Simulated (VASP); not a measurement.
# ZrB2 (P1) in VASP: single point with PBE

Aim: the single point of ZrB2 with PBE.

Program: VASP 6.6.1. These are calculated values, not measurements. Logs are shortened: lines on timing, memory, paths and dates and some standing lists are left out, and cuts for length are marked.

### Step 1. The cell of the first run

The typed cell holds 12 atoms: a = 4.843 Å, b = 6.576 Å, c = 4.845 Å, α = 70.75°, β = 108.19°, γ = 110.90°.

### Step 2. Single point, PBE

Contents of INCAR:

```
SYSTEM = ZrB2
PREC = Accurate
ENCUT = 500
EDIFF = 1E-6
ISMEAR = 0
SIGMA = 0.0206
LREAL = .False.
LASPH = .True.
NELM = 120
ALGO = Normal
ISIF = 2
LWAVE = .False.
LCHARG = .False.
GGA = PE
NBANDS = 48
GGA_COMPAT = .False.
```

Contents of KPOINTS:

```
Automatic mesh
0
Gamma
  4 3 4
  0.5 0 0.5
```

Contents of POSCAR:

```
ZrB2
1.0
    3.3016280000     -0.0403160000     -3.5424020000
   -3.3526850000      5.6567210000      0.0168790000
    1.6509730000      2.8245520000      3.5739390000
Zr B
4 8
Direct
    0.0230670000      0.0259320000      0.0371940000
    0.0029830000      0.4699760000      0.0285100000
    0.4901270000      0.7289500000      0.5109240000
    0.5133380000      0.2279640000      0.5123380000
    0.4254000000      0.8786050000      0.9282530000
    0.3723680000      0.3598610000      0.9261400000
    0.9144450000      0.1306160000      0.4298510000
    0.9145220000      0.6065960000      0.4327790000
    0.0533260000      0.3619520000      0.5930880000
    0.0707400000      0.8462360000      0.6250770000
    0.5324490000      0.6358550000      0.0409030000
    0.6078410000      0.1220350000      0.0663450000
```

Potentials or basis: VASP PAW PBE potentials, release 64 (Zr_sv, B).

Launch:

```bash
$ cat potpaw_PBE.64/Zr_sv/POTCAR potpaw_PBE.64/B/POTCAR > POTCAR
$ mpirun -np 1 vasp_std > vasp.out
```

OUTCAR:

```text
SYSTEM = ZrB2
   PREC = Accurate
   ENCUT = 500
   EDIFF = 1E-6
   ISMEAR = 0
   LREAL = .False.
   LASPH = .True.
   NELM = 120
   ISIF = 2
   GGA = PE

 ion  position               nearest neighbor table
   1  0.023  0.026  0.037-   6 2.26  12 2.37   7 2.47   9 2.52  12 2.64   5 2.64  10 2.67   5 2.71
                             7 2.71  10 2.73   8 2.77  11 2.81   2 2.94   4 3.01   4 3.24   3 3.34
   2  0.003  0.470  0.029-   6 2.38  11 2.39  12 2.40   7 2.43   9 2.54   9 2.54  10 2.59   8 2.60
                             8 2.67   5 2.73   6 2.79  11 2.88   1 2.94   3 3.20   4 3.26   4 3.30
   3  0.490  0.729  0.511-  11 2.39   8 2.55  10 2.56   9 2.59   6 2.60   5 2.62   8 2.62  11 2.63
                             5 2.66  10 2.67   7 2.70  12 2.77   2 3.20   4 3.25   4 3.33   1 3.34
   4  0.513  0.228  0.512-   9 2.39   7 2.43  12 2.48   5 2.51   8 2.55   6 2.62   7 2.66  10 2.68
                            12 2.68   6 2.77   9 2.84  11 2.89   1 3.01   1 3.24   3 3.25   2 3.26
   5  0.425  0.879  0.928-  11 1.72  12 1.77  10 1.88   4 2.51   3 2.62   1 2.64   3 2.66   1 2.71
                             2 2.73
   6  0.372  0.360  0.926-   9 1.85  11 1.90  12 2.07   1 2.26   2 2.38   3 2.60   4 2.62   4 2.77
                             2 2.79
   7  0.914  0.131  0.430-   9 1.77  12 1.92  10 2.09   4 2.43   2 2.43   1 2.47   4 2.66   3 2.70
                             1 2.71
   8  0.915  0.607  0.433-   9 1.81  10 1.90   3 2.55   4 2.55   2 2.60   3 2.62   2 2.67   1 2.77
[... 7 lines left out ...]
  12  0.608  0.122  0.066-   5 1.77   7 1.92   6 2.07   1 2.37   2 2.40   4 2.48   1 2.64   4 2.68
                             3 2.77

  LATTYP: Found a triclinic cell.
 ALAT       =     4.8426216825
 B/A-ratio  =     2.5167030972
 C/A-ratio  =     1.1732604651
 COS(alpha) =     0.0119643758
 COS(beta)  =     0.5861602726
 COS(gamma) =     0.7138605895

  Lattice vectors:

 A1 = (  -3.3016280000,   0.0403160000,   3.5424020000)
 A2 = (  -5.0033400000,   8.5215890000,   7.1332200000)
 A3 = (  -4.9526010000,  -2.7842360000,  -0.0315370000)

Analysis of symmetry for initial positions (statically):
=====================================================================
 Subroutine PRICEL returns:
 Original cell was already a primitive cell.

 Routine SETGRP: Setting up the symmetry group for a
 triclinic supercell.

 Subroutine GETGRP returns: Found  1 space group operations
 (whereof  1 operations were pure point group operations)
 out of a pool of  2 trial point group operations.

The static configuration has the point symmetry C_1 .

Analysis of symmetry for dynamics (positions and initial velocities):
=====================================================================
 Subroutine PRICEL returns:
 Original cell was already a primitive cell.

 Routine SETGRP: Setting up the symmetry group for a
 triclinic supercell.

 Subroutine GETGRP returns: Found  1 space group operations
 (whereof  1 operations were pure point group operations)
 out of a pool of  2 trial point group operations.

The dynamic configuration has the point symmetry C_1 .

 Subroutine INISYM returns: Found  1 space group operations
 (whereof  1 operations are pure point group operations),
 and found     1 'primitive' translations

----------------------------------------------------------------------------------------

                                     Primitive cell

  volume of cell :     132.7354

  direct lattice vectors                    reciprocal lattice vectors
     3.301628000 -0.040316000 -3.542402000     0.151949619  0.090481925 -0.141702368
    -3.352685000  5.656721000  0.016879000    -0.074295240  0.132957909 -0.070758648
     1.650973000  2.824552000  3.573939000     0.150959673  0.089055564  0.139685536

  length of vectors
     4.842621683  6.575657692  4.845291098     0.226616916  0.167941581  0.224124442

  position of ions in fractional coordinates (direct lattice)
     0.023067000  0.025932000  0.037194000
     0.002983000  0.469976000  0.028510000
     0.490127000  0.728950000  0.510924000
     0.513338000  0.227964000  0.512338000
     0.425400000  0.878605000  0.928253000
     0.372368000  0.359861000  0.926140000
     0.914445000  0.130616000  0.429851000
     0.914522000  0.606596000  0.432779000
     0.053326000  0.361952000  0.593088000
     0.070740000  0.846236000  0.625077000
     0.532449000  0.635855000  0.040903000
     0.607841000  0.122035000  0.066345000

[... 26 lines left out ...]
     0.037987405  0.022620481 -0.035425592     0.250000000 -0.000000000 -0.000000000
    -0.024765080  0.044319303 -0.023586216     0.000000000  0.333333333  0.000000000
     0.037739918  0.022263891  0.034921384    -0.000000000  0.000000000  0.250000000

  Length of vectors
     0.056654229  0.055980527  0.056031110

  Shift w.r.t. Gamma in fractional coordinates (k-lattice)
     0.500000000  0.000000000  0.500000000

 Subroutine IBZKPT returns following result:
 ===========================================

 Found     24 irreducible k-points:

 Following reciprocal coordinates:
            Coordinates               Weight
  0.125000 -0.000000  0.125000      2.000000
  0.375000 -0.000000  0.125000      2.000000
 -0.375000 -0.000000  0.125000      2.000000
 -0.125000 -0.000000  0.125000      2.000000
  0.125000  0.333333  0.125000      2.000000
  0.375000  0.333333  0.125000      2.000000
[... 16 lines left out ...]
 -0.375000 -0.333333  0.375000      2.000000
 -0.125000 -0.333333  0.375000      2.000000
   k-points           NKPTS =     24   k-points in BZ     NKDIM =     24   number of bands    NBANDS=     48
   number of dos      NEDOS =    301   number of ions     NIONS =     12
   total plane-waves  NPLWV =  62208
   dimension x,y,z NGX =    36 NGY =   48 NGZ =   36
   dimension x,y,z NGXF=    72 NGYF=   96 NGZF=   72
   ions per type =               4   8
   NGX,Y,Z   is equivalent  to a cutoff of  12.36, 12.14, 12.35 a.u.
   NGXF,Y,Z  is equivalent  to a cutoff of  24.72, 24.27, 24.70 a.u.
 SYSTEM =  ZrB2
   PREC   = accura    normal or accurate (medium, high low for compatibility)
   ISTART =      0    job   : 0-new  1-cont  2-samecut
   ICHARG =      2    charge: 1-file 2-atom 10-const
   ISPIN  =      1    spin polarized calculation?
   LNONCOLLINEAR =      F non collinear calculations
   LSORBIT =      F    spin-orbit coupling
   LASPH  =      T    aspherical Exc in radial PAW
   ENCUT  =  500.0 eV  36.75 Ry    6.06 a.u.   8.83 11.99  8.83*2*pi/ulx,y,z
   NELM   =    120;   NELMIN=  2; NELMDL= -5     # of ELM steps
   EDIFF  = 0.1E-05   stopping-criterion for ELM
   LREAL  =      F    real-space projection
   EDIFFG = 0.1E-04   stopping-criterion for IOM
   NSW    =      0    number of steps for IOM
   IBRION =     -1    ionic relax: 0-MD 1-quasi-New 2-CG
   NFREE  =      0    steps in history (QN), initial steepest desc. (CG)
   ISIF   =      2    stress and relaxation
   ISYM   =      2    0-nonsym 1-usesym 2-fastsym
   POTIM  = 0.5000    time-step for ionic-motion
   TEBEG  =    0.0;   TEEND  =   0.0 temperature during run
   PSTRESS=    0.0 pullay stress
   NELECT =      72.0000    total number of electrons
   NUPDOWN=      -1.0000    fix difference up-down
   EMIN   =  10.00;   EMAX   =-10.00  energy-range for DOS
   EFERMI =   0.00;   METHOD = LEGACY
   ISMEAR =     0;   SIGMA  =   0.02  broadening in eV -4-tet -1-fermi 0-gaus
   EFERMI_NEDOS =   21; number of points for ismear=-14 and -15
   IALGO  =     38    algorithm
   IMIX   =      4    mixing-type and parameters
     AMIX     =   0.40;   BMIX     =  1.00
     AMIX_MAG =   1.60;   BMIX_MAG =  1.00
  volume/ion in A,a.u.               =      11.06        74.65
  Fermi-wavevector in a.u.,A,eV,Ry     =   1.335129  2.523029 24.253344  1.782571
  Thomas-Fermi vector in A             =   2.463857
   LORBIT       =      0    0 simple, 1 ext, 2 COOP (PROOUT), +10 PAW based schemes
   GGA     = PE    functional components
   LHFCALC =     F    Hartree Fock is set to
   AEXX    =    0.0000 exact exchange contribution
   IVDW    =     0    specifies the selected vdW correction
   LEPSILON=     F    determine dielectric tensor
   LRPA    =     F    only Hartree local field effects (RPA)
 non-spin polarized calculation
 Gauss-broadening in eV      SIGMA  =   0.02
  energy-cutoff  :      500.00
  volume of cell :      132.74
 maximum number of plane-waves:      3394
   NGX = 17   NGY = 23   NGZ = 17

 number of electron      72.0000001 magnetization

 Free energy of the ion-electron system (eV)
  ---------------------------------------------------
  ext. energy  EPLUGINS =         0.00000000
  ---------------------------------------------------
  free energy    TOTEN  =       -96.74951011 eV

  energy without entropy =      -96.74941853  energy(sigma->0) =      -96.74946432

 E-fermi :   9.6316     XC(G=0): -12.0629

 val. band max:        9.5996769889   @ k =  -0.3750  -0.3333   0.3750
 cond. band min:       9.6656142885   @ k =   0.1250  -0.3333   0.3750
 fundamental gap:      0.0659372996
 Fermi energy:         9.6315857886

 k-point     1 :       0.1250   -0.0000    0.1250
  band No.  band energies     occupation
      1     -39.1446      2.00000
      2     -39.0952      2.00000
      3     -39.0422      2.00000
      4     -38.9532      2.00000
      5     -17.5957      2.00000
      6     -17.4820      2.00000
[... 1213 lines left out ...]
     47      13.6169      0.00000
     48      13.9396      0.00000

------------------------ aborting loop because EDIFF is reached ----------------------------------------

  FORCE on cell =-STRESS in cart. coord.  units (eV):
  Direction    XX          YY          ZZ          XY          YZ          ZX
  --------------------------------------------------------------------------------------
  -------------------------------------------------------------------------------------
  Total      -10.5740866     -6.9795125     -1.6733514      1.4337096     -2.8958371     -1.9879977
  in kB     -127.6340467    -84.2458979    -20.1981144     17.3055286    -34.9540738    -23.9960390
  external PRESSURE =     -77.3593530 kB  Pullay stress =       0.0000000 kB

 VOLUME and BASIS-vectors are now :
 -----------------------------------------------------------------------------
  energy-cutoff  :      500.00
  volume of cell :      132.74
      direct lattice vectors                 reciprocal lattice vectors
     3.301628000 -0.040316000 -3.542402000     0.151949619  0.090481925 -0.141702368
    -3.352685000  5.656721000  0.016879000    -0.074295240  0.132957909 -0.070758648
     1.650973000  2.824552000  3.573939000     0.150959673  0.089055564  0.139685536

 POSITION                                       TOTAL-FORCE (eV/Angst)
 -----------------------------------------------------------------------------------
      0.05062      0.25082      0.05165         0.967554     -5.467748      0.636998
     -1.51876      2.73893      0.09926        -2.982849      1.888492     -0.211978
      0.01780      5.54684      0.10209        -0.379752      0.782099     -0.569791
      1.77642      2.71596      0.01646        -1.961144      1.065366      1.044437
     -0.00865      7.57477      1.82541        -0.489288     -0.881506      0.417536
      1.55195      4.63655      1.99696         0.631945      1.388886     -2.315700
      3.29092      1.91613     -1.70087         0.940511     -1.262740      0.339540
      1.70019      4.61688     -1.68264        -0.374696      0.850900      0.189845
     -0.05828      3.72052      1.93687         0.933128      0.409981     -1.126797
     -1.57162      6.54963      1.99768        -0.490517      0.444483     -1.167185
     -0.30634      3.69092     -1.72923         3.504164     -0.012666      0.289791
      1.70725      0.85321     -1.91404        -0.299057      0.794453      2.473305
 -----------------------------------------------------------------------------------
    total drift:                                0.000233     -0.000099      0.000032

  FREE ENERGIE OF THE ION-ELECTRON SYSTEM (eV)
  ---------------------------------------------------
  free  energy   TOTEN  =       -96.7495101054 eV

  energy  without entropy=      -96.7494185286  energy(sigma->0) =      -96.74946432
```

Wall time 4.5 min (1 thread of Intel Xeon 8481C, shared host); peak memory 0.29 GiB.

Results:

| Property | Result |
| --- | --- |
| Free energy | -96.7495 eV |
| Pressure | -7.7 GPa |
| Largest force | 5.589 eV/Å |
| Band gap on the k mesh | zero (bands 36 and 37 overlap by 0.18 eV) |

Forces in eV/Å, atoms in the order of the input:
```
Zr   0.968 -5.468  0.637
Zr  -2.983  1.888 -0.212
Zr  -0.380  0.782 -0.570
Zr  -1.961  1.065  1.044
B   -0.489 -0.882  0.418
B    0.632  1.389 -2.316
B    0.941 -1.263  0.340
B   -0.375  0.851  0.190
B    0.933  0.410 -1.127
B   -0.491  0.444 -1.167
B    3.504 -0.013  0.290
B   -0.299  0.794  2.473
```

Caveat: the stress differs along the axes, from -13 to -2 GPa; forces of over 1 eV/Å act on the atoms, so gaps and moduli don't describe the material at rest.

The gap in the log of VASP goes by the Fermi energy; the results here count the filled bands.